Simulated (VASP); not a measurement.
## Sc4S3: single point with PBE

The system is Sc4S3.

```
Sc S
1.0
    -1.81127    3.13720    0.00000
    -3.62253    0.00000    0.00000
    -1.81127    1.04573   11.75824
Sc S
4 3
Direct
  0.87022 0.87022 0.38935
  0.28807 0.28807 0.13579
  0.12978 0.12978 0.61065
  0.71193 0.71193 0.86421
  0.57928 0.57928 0.26215
  0.00000 0.00000 0.00000
  0.42072 0.42072 0.73785
```

| Quantity | Value |
| --- | --- |
| Program | VASP 6.6.1 |
| Task | single point |
| Functional | PBE |
| Potentials or basis | VASP PAW PBE potentials, release 64 (Sc_sv, S) |
| Cutoff | 520 eV |
| k mesh | 8 × 8 × 8 |
| Occupations | gaussian, width 0.2 eV |
| Spin | no spin polarisation |

The pressure is 0.3 GPa, the largest force is 0.027 eV/Å and the band gap on the k mesh is zero (bands 31 and 32 overlap by 0.23 eV).

Forces in eV/Å, atoms in the order of the input:
```
Sc   0.000  0.000  0.022
Sc   0.000  0.000 -0.027
Sc   0.000  0.000 -0.022
Sc   0.000  0.000  0.027
S    0.000  0.000  0.009
S    0.000  0.000  0.000
S    0.000  0.000 -0.009
```

Levels at points of the mesh, in eV from the Fermi level:
| k point | band 27 | band 28 | band 29 | band 30 | band 31 | band 32 | band 33 | band 34 | band 35 | band 36 |
| --- | --- | --- | --- | --- | --- | --- | --- | --- | --- | --- |
| (0.00, 0.00, 0.00) | -3.13 | -3.13 | -1.82 | 0.11 | 0.14 | 0.18 | 0.18 | 0.53 | 0.53 | 0.64 |
| (0.50, 0.00, 0.00) | -4.46 | -4.08 | -1.65 | -0.94 | -0.41 | -0.06 | 1.13 | 1.21 | 1.38 | 1.96 |
| (0.50, 0.50, 0.00) | -4.44 | -4.09 | -1.77 | -0.72 | -0.42 | 0.09 | 0.51 | 1.46 | 1.59 | 1.92 |
| (0.00, 0.00, 0.50) | -3.15 | -3.15 | -1.35 | -0.42 | 0.12 | 0.12 | 0.56 | 0.72 | 0.72 | 0.77 |

It took 9 min on 1 thread of Intel(R) Xeon(R) Platinum 8259CL CPU @ 2.50GHz (Skylake/Cascade Lake), with other jobs on the host, peak memory 0.42 GiB.
